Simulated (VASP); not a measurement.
# SiTe7 (P-3m1) in VASP: notebook

SiTe7 is run at these levels: PBE; tasks: single point.

Program: VASP 6.6.1. These are calculated values, not measurements. Logs are shortened: lines on timing, memory, paths and dates and some standing lists are left out, and cuts for length are marked.

## Step 1: The cell of the first run

The structure is trigonal, space group P-3m1 (No. 164). The conventional cell has a = 4.220 Å, b = 4.220 Å, c = 15.620 Å, α = 90.00°, β = 90.00°, γ = 120.00°. Within 3.8 Å of Si (site symmetry -3m) lie 6 Te at 2.88 Å. Te (site symmetry 3m) has 3 Si at 2.88 Å and 6 Te at 3.29 to 3.94 Å within 4.0 Å. Within 4.3 Å of Te (site symmetry 3m) lie 12 Te at 3.15 to 4.22 Å. Within 4.3 Å of Te (site symmetry 3m) lie 13 Te at 3.15 to 4.22 Å. Te (site symmetry -3m) has 12 Te at 3.19 to 4.22 Å within 4.3 Å.

## Step 2: Single point, PBE

The input, INCAR:

```
ALGO = Normal ; EDIFF = 1E-6
ENCUT = 500 ; GGA = PE
GGA_COMPAT = False ; ISIF = 2
ISMEAR = 0 ; LASPH = True
LCHARG = True ; LELF = True
LREAL = False ; LVHAR = True
LWAVE = False ; NBANDS = 33
NELM = 120 ; PREC = Accurate
SIGMA = 0.2
```

The input, KPOINTS:

```
k-points
0
Gamma
  4 4 1
```

The input, POSCAR:

```
SiTe7
1.0
    4.2195270109      0.0000000000      0.0000000000
   -2.1097635054      3.6542175834      0.0000000000
    0.0000000000      0.0000000000     15.6204246492
Si Te
1 7
Direct
    0.0000000000      0.0000000000      0.0000000000
    0.6666666667      0.3333333333      0.9010676028
    0.3333333333      0.6666666667      0.0989323972
    0.6666666667      0.3333333333      0.2409513832
    0.3333333333      0.6666666667      0.3685139721
    0.3333333333      0.6666666667      0.7590486168
    0.6666666667      0.3333333333      0.6314860279
    0.0000000000      0.0000000000      0.5000000000
```

Potentials or basis: VASP PAW PBE potentials, release 64 (Si, Te).

The run is started by

```sh
cat potpaw_PBE.64/Si/POTCAR potpaw_PBE.64/Te/POTCAR > POTCAR
mpirun -np 1 vasp_std > vasp.out
```

OUTCAR:

```text
EDIFF = 1E-6
   ENCUT = 500
   GGA = PE
   ISIF = 2
   ISMEAR = 0
   LASPH = True
   LREAL = False
   NELM = 120
   PREC = Accurate

 ion  position               nearest neighbor table
   1  0.000  0.000  0.000-   2 2.88   3 2.88   3 2.88   2 2.88   2 2.88   3 2.88
   2  0.667  0.333  0.901-   1 2.88   1 2.88   1 2.88   6 3.29   6 3.29   6 3.29
   3  0.333  0.667  0.099-   1 2.88   1 2.88   1 2.88   4 3.29   4 3.29   4 3.29
   4  0.667  0.333  0.241-   5 3.15   5 3.15   5 3.15   3 3.29   3 3.29   3 3.29
   5  0.333  0.667  0.369-   4 3.15   4 3.15   4 3.15   8 3.19   8 3.19   8 3.19
   6  0.333  0.667  0.759-   7 3.15   7 3.15   7 3.15   2 3.29   2 3.29   2 3.29
   7  0.667  0.333  0.631-   6 3.15   6 3.15   6 3.15   8 3.19   8 3.19   8 3.19
   8  0.000  0.000  0.500-   5 3.19   7 3.19   5 3.19   7 3.19   7 3.19   5 3.19

  LATTYP: Found a hexagonal cell.
 ALAT       =     4.2195270109
 C/A-ratio  =     3.7019373519

  Lattice vectors:

 A1 = (   4.2195270109,   0.0000000000,   0.0000000000)
 A2 = (  -2.1097635054,   3.6542175834,   0.0000000000)
 A3 = (   0.0000000000,   0.0000000000,  15.6204246492)

Analysis of symmetry for initial positions (statically):
=====================================================================
 Subroutine PRICEL returns:
 Original cell was already a primitive cell.

 Routine SETGRP: Setting up the symmetry group for a
 hexagonal supercell.

 Subroutine GETGRP returns: Found 12 space group operations
 (whereof 12 operations were pure point group operations)
 out of a pool of 24 trial point group operations.

The static configuration has the point symmetry D_3d.

Analysis of symmetry for dynamics (positions and initial velocities):
=====================================================================
 Subroutine PRICEL returns:
 Original cell was already a primitive cell.

 Routine SETGRP: Setting up the symmetry group for a
 hexagonal supercell.

 Subroutine GETGRP returns: Found 12 space group operations
 (whereof 12 operations were pure point group operations)
 out of a pool of 24 trial point group operations.

The dynamic configuration has the point symmetry D_3d.

 Subroutine INISYM returns: Found 12 space group operations
 (whereof 12 operations are pure point group operations),
 and found     1 'primitive' translations

[... 87 lines left out ...]
   EDIFFG = 0.1E-04   stopping-criterion for IOM
   NSW    =      0    number of steps for IOM
   IBRION =     -1    ionic relax: 0-MD 1-quasi-New 2-CG
   NFREE  =      0    steps in history (QN), initial steepest desc. (CG)
   ISIF   =      2    stress and relaxation
   ISYM   =      2    0-nonsym 1-usesym 2-fastsym
   POTIM  = 0.5000    time-step for ionic-motion
   TEBEG  =    0.0;   TEEND  =   0.0 temperature during run
   PSTRESS=    0.0 pullay stress
   NELECT =      46.0000    total number of electrons
   NUPDOWN=      -1.0000    fix difference up-down
   EMIN   =  10.00;   EMAX   =-10.00  energy-range for DOS
   EFERMI =   0.00;   METHOD = LEGACY
   ISMEAR =     0;   SIGMA  =   0.20  broadening in eV -4-tet -1-fermi 0-gaus
   EFERMI_NEDOS =   21; number of points for ismear=-14 and -15
   IALGO  =     38    algorithm
   IMIX   =      4    mixing-type and parameters
     AMIX     =   0.40;   BMIX     =  1.00
     AMIX_MAG =   1.60;   BMIX_MAG =  1.00
  volume/ion in A,a.u.               =      30.11       203.17
  Fermi-wavevector in a.u.,A,eV,Ry     =   0.942780  1.781596 12.093327  0.888834
  Thomas-Fermi vector in A             =   2.070423
   LORBIT       =      0    0 simple, 1 ext, 2 COOP (PROOUT), +10 PAW based schemes
   GGA     = PE    functional components
   LHFCALC =     F    Hartree Fock is set to
   AEXX    =    0.0000 exact exchange contribution
   IVDW    =     0    specifies the selected vdW correction
   LEPSILON=     F    determine dielectric tensor
   LRPA    =     F    only Hartree local field effects (RPA)
 non-spin polarized calculation
 Gauss-broadening in eV      SIGMA  =   0.20
  energy-cutoff  :      500.00
  volume of cell :      240.85
 maximum number of plane-waves:      6147
 NGX is ok and might be reduce to    32

 number of electron      45.9999998 magnetization

 Free energy of the ion-electron system (eV)
  ---------------------------------------------------
  ext. energy  EPLUGINS =         0.00000000
  ---------------------------------------------------
  free energy    TOTEN  =       -26.91877368 eV

  energy without entropy =      -26.84758246  energy(sigma->0) =      -26.88317807

 E-fermi :   6.9383     XC(G=0):  -9.4869

 val. band max:        6.9113898062   @ k =   0.2500   0.0000   0.0000
 cond. band min:       7.1321917105   @ k =   0.2500   0.0000   0.0000
 fundamental gap:      0.2208019043
 Fermi energy:         6.9383241505

 k-point     1 :       0.0000    0.0000    0.0000
  band No.  band energies     occupation
      1      -6.9476      2.00000
      2      -6.4249      2.00000
      3      -6.2298      2.00000
      4      -4.8984      2.00000
      5      -4.7788      2.00000
      6      -3.0064      2.00000
[... 133 lines left out ...]
     32      11.0701      0.00000
     33      11.5044      0.00000

------------------------ aborting loop because EDIFF is reached ----------------------------------------

  FORCE on cell =-STRESS in cart. coord.  units (eV):
  Direction    XX          YY          ZZ          XY          YZ          ZX
  --------------------------------------------------------------------------------------
  -------------------------------------------------------------------------------------
  Total       -0.1091197     -0.1091197     -0.3237592     -0.0000000      0.0000000      0.0000000
  in kB       -0.7258766     -0.7258766     -2.1536828     -0.0000000      0.0000000      0.0000000
  external PRESSURE =      -1.2018120 kB  Pullay stress =       0.0000000 kB

 VOLUME and BASIS-vectors are now :
 -----------------------------------------------------------------------------
  energy-cutoff  :      500.00
  volume of cell :      240.85
      direct lattice vectors                 reciprocal lattice vectors
     4.219527011  0.000000000  0.000000000     0.236993388  0.136828196  0.000000000
    -2.109763505  3.654217583  0.000000000     0.000000000  0.273656392  0.000000000
     0.000000000  0.000000000 15.620424649     0.000000000  0.000000000  0.064018746

 POSITION                                       TOTAL-FORCE (eV/Angst)
 -----------------------------------------------------------------------------------
      0.00000      0.00000      0.00000        -0.000000      0.000000      0.000000
      2.10976      1.21807     14.07506        -0.000000      0.000000     -0.006775
     -0.00000      2.43615      1.54537         0.000000     -0.000000      0.006775
      2.10976      1.21807      3.76376        -0.000000      0.000000     -0.006776
     -0.00000      2.43615      5.75634        -0.000000      0.000000      0.016008
     -0.00000      2.43615     11.85666         0.000000     -0.000000      0.006776
      2.10976      1.21807      9.86408         0.000000     -0.000000     -0.016008
      0.00000      0.00000      7.81021        -0.000000      0.000000      0.000000
 -----------------------------------------------------------------------------------
    total drift:                               -0.000000      0.000000     -0.000000

  FREE ENERGIE OF THE ION-ELECTRON SYSTEM (eV)
  ---------------------------------------------------
  free  energy   TOTEN  =       -26.9187736816 eV

  energy  without entropy=      -26.8475824551  energy(sigma->0) =      -26.88317807
```

OSZICAR:

```text
N       E                     dE             d eps       ncg     rms          rms(c)
DAV:   1     0.193516784542E+03    0.19352E+03   -0.16228E+04   264   0.108E+03
DAV:   2    -0.112021856238E+02   -0.20472E+03   -0.19719E+03   342   0.163E+02
DAV:   3    -0.266573692664E+02   -0.15455E+02   -0.15045E+02   320   0.468E+01
[... 27 lines left out ...]
DAV:  31    -0.269187862811E+02    0.57313E-05   -0.10205E-06   213   0.471E-03    0.238E-01
DAV:  32    -0.269187824096E+02    0.38715E-05   -0.94656E-07   163   0.401E-03    0.195E-01
DAV:  33    -0.269187795688E+02    0.28408E-05   -0.15788E-06   143   0.475E-03    0.152E-01
DAV:  34    -0.269187744471E+02    0.51217E-05   -0.45066E-06   301   0.790E-03    0.582E-02
DAV:  35    -0.269187736816E+02    0.76554E-06   -0.10831E-06   144   0.378E-03
   1 F= -.26918774E+02 E0= -.26883178E+02  d E =-.711912E-01
```

Wall time 2.4 min (1 thread of Intel Xeon (Emerald Rapids), shared host); peak memory 0.34 GiB.

Results:

```
Free energy            : -26.9188 eV
Pressure               : -0.1 GPa
Largest force          : 0.016 eV/Å
Band gap on the k mesh : zero (bands 23 and 24 overlap by 0.22 eV)
```

Forces on the atoms (eV/Å):
```
Si   0.000  0.000  0.000
Te   0.000  0.000 -0.007
Te   0.000  0.000  0.007
Te   0.000  0.000 -0.007
Te   0.000  0.000  0.016
Te   0.000  0.000  0.007
Te   0.000  0.000 -0.016
Te   0.000  0.000  0.000
```

Stress tensor (GPa, compression positive):
```
-0.07  0.00  0.00
 0.00 -0.07  0.00
 0.00  0.00 -0.22
```

Levels at points of the mesh, in eV from the Fermi level:
```
           k point  band 19  band 20  band 21  band 22  band 23  band 24  band 25  band 26  band 27  band 28
(0.00, 0.00, 0.00)    -1.52    -1.27    -1.27    -0.83    -0.24    -0.24    -0.22     0.43     0.43     0.93
(0.50, 0.00, 0.00)    -1.95    -1.79    -1.69    -1.62    -1.35     0.39     0.41     1.12     1.19     1.44
```

Caveat: the k points lie up to 0.43 Å⁻¹ apart; spin-orbit coupling is left out, which moves the levels of the heavy elements.

## Step 3: Single point, PBE

The input, INCAR:

```
SYSTEM = SiTe7
PREC = Accurate ; ENCUT = 500
EDIFF = 1E-6 ; ISMEAR = 0
SIGMA = 0.1 ; LREAL = .False.
LASPH = .True. ; NELM = 120
ALGO = Normal ; ISIF = 2
LWAVE = .False. ; LCHARG = .True.
GGA = PE ; LELF = .True.
LVHAR = .True. ; NBANDS = 33
GGA_COMPAT = .False.
```

The input, KPOINTS:

```
regular mesh
0
Gamma
  6 6 1
  0 0 0
```

POSCAR is that of step 2.

Potentials or basis: VASP PAW PBE potentials, release 64 (Si, Te).

The run is started by

```sh
cat potpaw_PBE.64/Si/POTCAR potpaw_PBE.64/Te/POTCAR > POTCAR
mpirun -np 1 vasp_std > vasp.out
```

Run time: 2.6 min. Hardware: 1 thread of Intel Xeon 8481C, shared host; peak memory 0.35 GiB.

It converged, with:

| Item | Value |
| --- | --- |
| Free energy | -26.7549 eV |
| Pressure | -0.1 GPa |
| Largest force | 0.050 eV/Å |
| Band gap on the k mesh | zero (filled and empty bands touch) |

Forces on the atoms (eV/Å):
```
Si   0.000  0.000  0.000
Te   0.000  0.000  0.037
Te   0.000  0.000 -0.037
Te   0.000  0.000  0.017
Te   0.000  0.000  0.050
Te   0.000  0.000 -0.017
Te   0.000  0.000 -0.050
Te   0.000  0.000  0.000
```

Stress tensor (GPa, compression positive):
```
-0.25  0.00  0.00
 0.00 -0.25  0.00
 0.00  0.00  0.13
```

Levels at points of the mesh, in eV from the Fermi level:
| k point | band 19 | band 20 | band 21 | band 22 | band 23 | band 24 | band 25 | band 26 | band 27 | band 28 |
| --- | --- | --- | --- | --- | --- | --- | --- | --- | --- | --- |
| (0.00, 0.00, 0.00) | -1.29 | -1.04 | -1.04 | -0.59 | -0.02 | -0.02 | 0.02 | 0.68 | 0.68 | 1.16 |
| (0.50, 0.00, 0.00) | -1.72 | -1.55 | -1.46 | -1.38 | -1.12 | 0.62 | 0.64 | 1.35 | 1.43 | 1.69 |

Caveat: the k points lie up to 0.40 Å⁻¹ apart; spin-orbit coupling is left out, which moves the levels of the heavy elements.

The gap in the log of VASP goes by the Fermi energy; the results here count the filled bands.